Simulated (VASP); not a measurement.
# Ge3Pd (Amm2) in VASP: single point with PBE

Aim: the single point of Ge3Pd with PBE.

Program: VASP 6.6.1. These are calculated values, not measurements. Logs are shortened: lines on timing, memory, paths and dates and some standing lists are left out, and cuts for length are marked.

## 1. The cell of the first run

It takes space group Amm2 (No. 38, orthorhombic). The conventional cell has a = 4.142 Å, b = 5.858 Å, c = 5.858 Å, α = 90.00°, β = 90.00°, γ = 90.00°. Within 3.6 Å of Ge (site symmetry m) lie 4 Pd at 2.70 to 3.25 Å and 8 Ge at 2.79 to 3.08 Å. Ge (site symmetry mm2) has 4 Pd at 2.58 to 3.28 Å and 8 Ge at 2.79 to 3.08 Å within 3.4 Å. Within 3.4 Å of Pd (site symmetry mm2) lie 12 Ge at 2.58 to 3.28 Å.

## 2. Single point, PBE

Input file INCAR:

```
SYSTEM = Ge3Pd
  PREC = Accurate
  ENCUT = 520
  EDIFF = 1E-6
  ISMEAR = 0
  SIGMA = 0.05
  LREAL = .False.
  LASPH = .True.
  NELM = 60
  ALGO = Normal
  ISIF = 2
  LWAVE = .False.
  LCHARG = .False.
  GGA = PE
  NBANDS = 34
```

Input file KPOINTS:

```
regular mesh
0
Gamma
  5 5 5
  0 0 0
```

Input file POSCAR:

```
Ge3Pd
1.0
    4.1420230000      0.0000000000      0.0000000000
    0.0000000000      4.1420230000      0.0000000000
    0.0000000000      0.0000000000      4.1420230000
Ge Pd
3 1
Direct
    0.0443767770      0.5318142517      0.5000000000
    0.5318142517      0.0443767770      0.5000000000
    0.4952529911      0.4952529911      0.0000000000
   -0.0642010197     -0.0642010197      0.0000000000
```

Potentials or basis: VASP PAW PBE potentials, release 64 (Ge_d, Pd).

Launch:

```sh
cat potpaw_PBE.64/Ge_d/POTCAR potpaw_PBE.64/Pd/POTCAR > POTCAR
mpirun -np 1 vasp_std > vasp.out
```

OUTCAR:

```text
SYSTEM = Ge3Pd
   PREC = Accurate
   ENCUT = 520
   EDIFF = 1E-6
   ISMEAR = 0
   LREAL = .False.
   LASPH = .True.
   NELM = 60
   ISIF = 2
   GGA = PE

 ion  position               nearest neighbor table
   1  0.044  0.532  0.500-   4 2.70   4 2.70   3 2.79   3 2.79   2 2.86
   2  0.532  0.044  0.500-   4 2.70   4 2.70   3 2.79   3 2.79   1 2.86
   3  0.495  0.495  0.000-   4 2.58   2 2.79   1 2.79   1 2.79   2 2.79   4 2.95   4 2.95
   4  0.936  0.936  0.000-   3 2.58   2 2.70   1 2.70   1 2.70   2 2.70   3 2.95   3 2.95

  LATTYP: Found a simple cubic cell.
 ALAT       =     4.1420230000

  Lattice vectors:

 A1 = (   4.1420230000,   0.0000000000,   0.0000000000)
 A2 = (   0.0000000000,   4.1420230000,   0.0000000000)
 A3 = (   0.0000000000,   0.0000000000,   4.1420230000)

Analysis of symmetry for initial positions (statically):
=====================================================================
 Subroutine PRICEL returns:
 Original cell was already a primitive cell.

 Routine SETGRP: Setting up the symmetry group for a
 simple cubic supercell.

 Subroutine GETGRP returns: Found  4 space group operations
 (whereof  4 operations were pure point group operations)
 out of a pool of 48 trial point group operations.

The static configuration has the point symmetry C_2v.

Analysis of symmetry for dynamics (positions and initial velocities):
=====================================================================
 Subroutine PRICEL returns:
 Original cell was already a primitive cell.

 Routine SETGRP: Setting up the symmetry group for a
 simple cubic supercell.

 Subroutine GETGRP returns: Found  4 space group operations
 (whereof  4 operations were pure point group operations)
 out of a pool of 48 trial point group operations.

The dynamic configuration has the point symmetry C_2v.

 Subroutine INISYM returns: Found  4 space group operations
 (whereof  4 operations are pure point group operations),
 and found     1 'primitive' translations

----------------------------------------------------------------------------------------

                                     Primitive cell

  volume of cell :      71.0620

  direct lattice vectors                    reciprocal lattice vectors
     4.142023000  0.000000000  0.000000000     0.241427921  0.000000000  0.000000000
     0.000000000  4.142023000  0.000000000     0.000000000  0.241427921  0.000000000
     0.000000000  0.000000000  4.142023000     0.000000000  0.000000000  0.241427921

  length of vectors
     4.142023000  4.142023000  4.142023000     0.241427921  0.241427921  0.241427921

  position of ions in fractional coordinates (direct lattice)
     0.044376777  0.531814252  0.500000000
     0.531814252  0.044376777  0.500000000
     0.495252991  0.495252991  0.000000000
     0.935798980  0.935798980  0.000000000

  ion indices of the primitive-cell ions
   primitive index   ion index
                 1           1
                 2           2
                 3           3
                 4           4

----------------------------------------------------------------------------------------

 KPOINTS: regular mesh

Automatic generation of k-mesh.
 Grid dimensions read from file:
 generate k-points for:    5    5    5

 Generating k-lattice:

  Cartesian coordinates                     Fractional coordinates (reciprocal lattice)
     0.048285584  0.000000000  0.000000000     0.200000000  0.000000000  0.000000000
     0.000000000  0.048285584  0.000000000     0.000000000  0.200000000  0.000000000
     0.000000000  0.000000000  0.048285584     0.000000000  0.000000000  0.200000000

  Length of vectors
     0.048285584  0.048285584  0.048285584

  Shift w.r.t. Gamma in fractional coordinates (k-lattice)
     0.000000000  0.000000000  0.000000000

 Subroutine IBZKPT returns following result:
 ===========================================

 Found     27 irreducible k-points:

 Following reciprocal coordinates:
            Coordinates               Weight
  0.000000  0.000000  0.000000      1.000000
  0.200000  0.000000  0.000000      4.000000
  0.000000  0.000000  0.200000      2.000000
  0.400000  0.000000  0.000000      4.000000
  0.000000  0.000000  0.400000      2.000000
  0.200000  0.200000  0.000000      2.000000
[... 16 lines left out ...]
  0.200000  0.400000  0.400000      8.000000
 -0.400000  0.400000  0.200000      4.000000
 [... further k-points ...]
   k-points           NKPTS =     27   k-points in BZ     NKDIM =     27   number of bands    NBANDS=     34
   number of dos      NEDOS =    301   number of ions     NIONS =      4
   total plane-waves  NPLWV =  32768
   dimension x,y,z NGX =    32 NGY =   32 NGZ =   32
   dimension x,y,z NGXF=    64 NGYF=   64 NGZF=   64
   ions per type =               3   1
   NGX,Y,Z   is equivalent  to a cutoff of  12.84, 12.84, 12.84 a.u.
   NGXF,Y,Z  is equivalent  to a cutoff of  25.69, 25.69, 25.69 a.u.
 SYSTEM =  Ge3Pd
   PREC   = accura    normal or accurate (medium, high low for compatibility)
   ISTART =      0    job   : 0-new  1-cont  2-samecut
   ICHARG =      2    charge: 1-file 2-atom 10-const
   ISPIN  =      1    spin polarized calculation?
   LNONCOLLINEAR =      F non collinear calculations
   LSORBIT =      F    spin-orbit coupling
   LASPH  =      T    aspherical Exc in radial PAW
   ENCUT  =  520.0 eV  38.22 Ry    6.18 a.u.   7.70  7.70  7.70*2*pi/ulx,y,z
   NELM   =     60;   NELMIN=  2; NELMDL= -5     # of ELM steps
   EDIFF  = 0.1E-05   stopping-criterion for ELM
   LREAL  =      F    real-space projection
   EDIFFG = 0.1E-04   stopping-criterion for IOM
   NSW    =      0    number of steps for IOM
   IBRION =     -1    ionic relax: 0-MD 1-quasi-New 2-CG
   NFREE  =      0    steps in history (QN), initial steepest desc. (CG)
   ISIF   =      2    stress and relaxation
   ISYM   =      2    0-nonsym 1-usesym 2-fastsym
   POTIM  = 0.5000    time-step for ionic-motion
   TEBEG  =    0.0;   TEEND  =   0.0 temperature during run
   PSTRESS=    0.0 pullay stress
   NELECT =      52.0000    total number of electrons
   NUPDOWN=      -1.0000    fix difference up-down
   EMIN   =  10.00;   EMAX   =-10.00  energy-range for DOS
   EFERMI =   0.00;   METHOD = LEGACY
   ISMEAR =     0;   SIGMA  =   0.05  broadening in eV -4-tet -1-fermi 0-gaus
   EFERMI_NEDOS =   21; number of points for ismear=-14 and -15
   IALGO  =     38    algorithm
   IMIX   =      4    mixing-type and parameters
     AMIX     =   0.40;   BMIX     =  1.00
     AMIX_MAG =   1.60;   BMIX_MAG =  1.00
  volume/ion in A,a.u.               =      17.77       119.89
  Fermi-wavevector in a.u.,A,eV,Ry     =   1.475243  2.787804 29.610913  2.176341
  Thomas-Fermi vector in A             =   2.589916
   LORBIT       =      0    0 simple, 1 ext, 2 COOP (PROOUT), +10 PAW based schemes
   GGA     = PE    functional components
   LHFCALC =     F    Hartree Fock is set to
   AEXX    =    0.0000 exact exchange contribution
   IVDW    =     0    specifies the selected vdW correction
   LEPSILON=     F    determine dielectric tensor
   LRPA    =     F    only Hartree local field effects (RPA)
 non-spin polarized calculation
 Gauss-broadening in eV      SIGMA  =   0.05
  energy-cutoff  :      520.00
  volume of cell :       71.06
 maximum number of plane-waves:      1935
   NGX = 15   NGY = 15   NGZ = 15

 number of electron      52.0000037 magnetization

 Free energy of the ion-electron system (eV)
  ---------------------------------------------------
  ext. energy  EPLUGINS =         0.00000000
  ---------------------------------------------------
  free energy    TOTEN  =       -18.54719038 eV

  energy without entropy =      -18.54447941  energy(sigma->0) =      -18.54583489

 E-fermi :   7.3756     XC(G=0): -11.6701

 val. band max:        7.3682919211   @ k =  -0.4000   0.2000   0.4000
 cond. band min:       7.3890728285   @ k =   0.4000   0.0000   0.0000
 fundamental gap:      0.0207809074
 Fermi energy:         7.3756487707

 k-point     1 :       0.0000    0.0000    0.0000
  band No.  band energies     occupation
      1     -17.2302      2.00000
      2     -17.2209      2.00000
      3     -17.2190      2.00000
      4     -17.2097      2.00000
      5     -17.1644      2.00000
      6     -17.1421      2.00000
[... 26 lines left out ...]
     33      13.5617      0.00000
     34      15.6244      0.00000

 k-point     2 :       0.2000    0.0000    0.0000
  band No.  band energies     occupation
      1     -17.2258      2.00000
      2     -17.2103      2.00000
      3     -17.2070      2.00000
      4     -17.1983      2.00000
      5     -17.1620      2.00000
      6     -17.1363      2.00000
[... 26 lines left out ...]
     33      12.7386      0.00000
     34      16.3316      0.00000

 k-point     3 :       0.0000    0.0000    0.2000
  band No.  band energies     occupation
      1     -17.2183      2.00000
      2     -17.2148      2.00000
      3     -17.2113      2.00000
      4     -17.1930      2.00000
      5     -17.1574      2.00000
      6     -17.1407      2.00000
[... 26 lines left out ...]
     33      13.1003      0.00000
     34      15.6794      0.00000

 k-point     4 :       0.4000    0.0000    0.0000
  band No.  band energies     occupation
      1     -17.2218      2.00000
      2     -17.1864      2.00000
      3     -17.1818      2.00000
      4     -17.1660      2.00000
      5     -17.1580      2.00000
      6     -17.1299      2.00000
[... 26 lines left out ...]
     33      13.6394      0.00000
     34      16.5941      0.00000

 k-point     5 :       0.0000    0.0000    0.4000
  band No.  band energies     occupation
      1     -17.2134      2.00000
      2     -17.1840      2.00000
      3     -17.1757      2.00000
      4     -17.1652      2.00000
      5     -17.1449      2.00000
      6     -17.1431      2.00000
[... 621 lines left out ...]
 k-point    22 :       0.4000    0.4000    0.2000
  band No.  band energies     occupation
      1     -17.1887      2.00000
      2     -17.1862      2.00000
      3     -17.1764      2.00000
      4     -17.1620      2.00000
      5     -17.1577      2.00000
      6     -17.1435      2.00000
[... 26 lines left out ...]
     33      14.8069      0.00000
     34      16.7164      0.00000

 k-point    23 :       0.2000    0.4000    0.4000
  band No.  band energies     occupation
      1     -17.1870      2.00000
      2     -17.1843      2.00000
      3     -17.1739      2.00000
      4     -17.1620      2.00000
      5     -17.1559      2.00000
      6     -17.1475      2.00000
[... 26 lines left out ...]
     33      14.9011      0.00000
     34      16.6375      0.00000

 k-point    24 :      -0.4000    0.4000    0.2000
  band No.  band energies     occupation
      1     -17.1926      2.00000
      2     -17.1792      2.00000
      3     -17.1729      2.00000
      4     -17.1675      2.00000
      5     -17.1540      2.00000
      6     -17.1482      2.00000
[... 26 lines left out ...]
     33      14.6675      0.00000
     34      16.5700      0.00000

 [... further k-points ...]
[... 5 lines left out ...]
  --------------------------------------------------------------------------------------
  -------------------------------------------------------------------------------------
  Total        0.7672333      0.7672333      1.4518611     -0.1094712      0.0000000      0.0000000
  in kB       17.2981830     17.2981830     32.7339292     -2.4681584      0.0000000      0.0000000
  external PRESSURE =      22.4434318 kB  Pullay stress =       0.0000000 kB

 VOLUME and BASIS-vectors are now :
 -----------------------------------------------------------------------------
  energy-cutoff  :      520.00
  volume of cell :       71.06
      direct lattice vectors                 reciprocal lattice vectors
     4.142023000  0.000000000  0.000000000     0.241427921  0.000000000  0.000000000
     0.000000000  4.142023000  0.000000000     0.000000000  0.241427921  0.000000000
     0.000000000  0.000000000  4.142023000     0.000000000  0.000000000  0.241427921

 POSITION                                       TOTAL-FORCE (eV/Angst)
 -----------------------------------------------------------------------------------
      0.18381      2.20279      2.07101        -0.001508      0.001187      0.000000
      2.20279      0.18381      2.07101         0.001187     -0.001508      0.000000
      2.05135      2.05135      0.00000        -0.002739     -0.002739      0.000000
      3.87610      3.87610      0.00000         0.003060      0.003060      0.000000
 -----------------------------------------------------------------------------------
    total drift:                                0.000789      0.000789     -0.000041

  FREE ENERGIE OF THE ION-ELECTRON SYSTEM (eV)
  ---------------------------------------------------
  free  energy   TOTEN  =       -18.5471903782 eV

  energy  without entropy=      -18.5444794094  energy(sigma->0) =      -18.54583489
```

Wall time 88 s (1 thread of AMD EPYC 7R43 (Zen 3), shared host); peak memory 0.17 GiB.

What came out:

- Free energy: -18.5472 eV
- Pressure: 2.2 GPa
- Largest force: 0.004 eV/Å
- Band gap on the k mesh: zero (band 26 reaches 7.74 eV, above the bottom of band 27 at 6.18 eV)

Forces on the atoms (eV/Å):
```
Ge  -0.002  0.001  0.000
Ge   0.001 -0.002  0.000
Ge  -0.003 -0.003  0.000
Pd   0.003  0.003  0.000
```
